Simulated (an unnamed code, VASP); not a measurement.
**Sb2As3: VASP beside the unnamed code**

```
Sb As
1.0
     1.95405    1.12817    9.05804
    -1.95405    1.12817    9.05804
     0.00000   -2.25635    9.05804
Sb As
2 3
Cartesian
  0.0000 0.0000 10.8696
  0.0000 0.0000 16.3045
  0.0000 0.0000 0.0000
  0.0000 0.0000 5.6930
  0.0000 0.0000 21.4811
```

Alike in both runs: task single point; functional PBE; k mesh 6 × 6 × 6; occupations gaussian, width 0.1 eV; no spin polarisation.

|  | VASP | unnamed code |
| --- | --- | --- |
| version | VASP 6.6.1 | unnamed code |
| potentials or method | VASP PAW PBE potentials, release 64 (Sb, As) | scalar-relativistic, plane waves, PAW |
| plane-wave cutoff (eV) | 520 | 420 |
| valence electrons in the cell | 25 | 75 |

The unnamed code gave:

| Property | Result |
| --- | --- |
| gap on the k mesh at the Fermi level (eV) | none |
| pressure (GPa) | 2.7 |
| traceless stress, the component that is largest in VASP (GPa) | -2.81 |
| rms of the force components (eV/Å) | 0.248 |

Question: Which values does VASP return?

Answer: gap on the k mesh at the Fermi level (eV): none; pressure (GPa): 2.8; traceless stress, the component that is largest in VASP (GPa): -2.80; rms of the force components (eV/Å): 0.258.

Atom by atom the forces differ by 0.013 eV/Å (rms over components). A gap of «none» marks a metal or a gap that the smearing closes. With one functional, cell and mesh, what is left measures potentials, basis and numerics. VASP's potentials hold 25 valence electrons a cell and the unnamed code's 75, so a difference there can come from the potentials and not from the codes.

Spin-orbit coupling is off throughout.

Time and hardware:

|  | VASP | unnamed code |
| --- | --- | --- |
| wall time | not given | 19 s |
| run on | 1 core | 1 thread |
| processor | AMD EPYC 9R45 (Zen 5) | Intel Xeon Platinum 8259CL (Skylake/Cascade Lake) |
| launch command | `mpirun -np 1 vasp_std > vasp.out` | `dft run input.yaml --threads 1 --pin off --max-ram 2560MiB --backend cpu --events-out ev --progress --plain --runs-dir out` |

Each time is that of a single run on a shared host, so it is rough. A run may also have computed things that aren't shown. The unnamed code was a development build. These times show the scale of the cost.
